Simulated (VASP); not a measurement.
# Al: single point with PBEsol

The system is Al.

```
Al
1.0
     0.00000    2.00758    2.00758
     2.00758    0.00000    2.00758
     2.00758    2.00758    0.00000
Al
1
Direct
  0.00000 0.00000 0.00000
```

```json
{"Program": "VASP 6.6.1", "Task": "single point", "Functional": "PBEsol", "Potentials or basis": "VASP PAW PBE potentials, release 64 (Al)", "Cutoff": "500 eV", "k mesh": "18 × 18 × 18", "Occupations": "gaussian, width 0.1 eV", "Spin": "no spin polarisation"}
```

| Quantity | Value |
| --- | --- |
| Pressure | 0.1 GPa |
| Band gap on the k mesh | zero (an odd number of electrons rules out a gap without spin polarisation) |

Levels at points of the mesh, in eV from the Fermi level:
```tsv
k point	band 1	band 2	band 3	band 4
(0.00, 0.00, 0.00)	-11.26	12.71	12.71	12.71
(0.50, 0.00, 0.00)	-4.66	-4.39	11.53	11.53
(0.50, 0.50, 0.00)	-2.96	-1.60	5.27	5.69
```

It took 14 s on 1 thread of Intel Xeon 8481C (shared host), peak memory 0.14 GiB.

Caveat: the PAW data sets were made with another functional, which shifts forces and pressure a little.
